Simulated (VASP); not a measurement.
Here is a VASP 6.6.1 calculation.

File INCAR:

```
PREC     = Accurate       # precision mode
ENCUT    = 520            # plane-wave cutoff, eV
EDIFF    = 1E-6           # SCF threshold, eV
ISMEAR   = -1             # smearing method
SIGMA    = 0.01           # smearing width, eV
LREAL    = F              # projectors in reciprocal space
LASPH    = T              # aspherical terms in the spheres
NELM     = 120            # most SCF steps
ALGO     = Normal         # electronic algorithm
ISIF     = 2              # what is computed and relaxed
LWAVE    = F              # write WAVECAR
LCHARG   = F              # write CHGCAR
GGA      = PE             # functional
NBANDS   = 102            # bands
NELECT   = 174.0        
GGA_COMPAT= F
```

Contents of KPOINTS:

```
Automatic mesh
0
Gamma
  1 1 1
```

The input POSCAR:

```
Hf6GeO16
1.0
   -3.6047748000      3.6047748000      5.2647067900
    3.6047748000     -3.6047748000      5.2647067900
    3.6047748000      3.6047748000     -5.2647067900
Hf Ge O
6 1 16
Direct
   -0.1194200356     -0.0011434376      0.4577333097
    0.4901171631     -0.0004545365     -0.0372987239
   -0.0687392354      0.0137528804     -0.0805530210
   -0.0260539550      0.4565950582      0.4475669326
    0.3410660299     -0.0285667693      0.3627943693
    0.4691724033      0.5259584749     -0.0314294252
   -0.5085772100      0.4668239441     -0.5725759900
    0.1341791535      0.2908546828      0.6594237177
    0.3899253483      0.9535238011      0.6356648132
    0.7014389376      0.3258125600      0.4260267521
    0.6552632962      0.7401895445      0.7261918276
    0.6331869842      0.3272888183      1.0607847125
    0.3906925321      0.5686336062      0.2235009244
    0.8504865760      0.0711598065      0.1844210906
    0.9245333246      0.7742963389      0.5606504184
    0.0629851213      0.3595501106      0.2184535911
    0.2683563702      1.1246416228      1.0295695864
    0.4246150735      0.3030371596      0.5307685240
    0.5277074966      0.8931084088      0.2202398330
    0.0879006944     -0.1976701269      0.0087194074
    0.2999160183      0.6679219475      0.7399132118
    0.7920113813      0.1166938830      0.6972215019
    0.7695703128      0.6946459375      0.1166787174
```

Potentials or basis: VASP PAW PBE potentials, release 64 (Hf_pv, Ge_d, O).

Run with:

```sh
$ cat potpaw_PBE.64/Hf_pv/POTCAR potpaw_PBE.64/Ge_d/POTCAR potpaw_PBE.64/O/POTCAR > POTCAR
$ mpirun -np 1 vasp_gam > vasp.out
```

(1) What does it give for the largest force?

Answers

(1) 2.742 eV/Å.

Caveat: the k points lie up to 1.06 Å⁻¹ apart, too coarse for converged energies, forces and pressures; the cell carries a net charge on a neutralising background, which shifts energy and pressure.

Timing: the PBE single point behind this (23 atoms in its input) took 90 s (wall time) on one MPI rank of Intel Xeon 8481C. The host was shared with other jobs, which can slow a run.
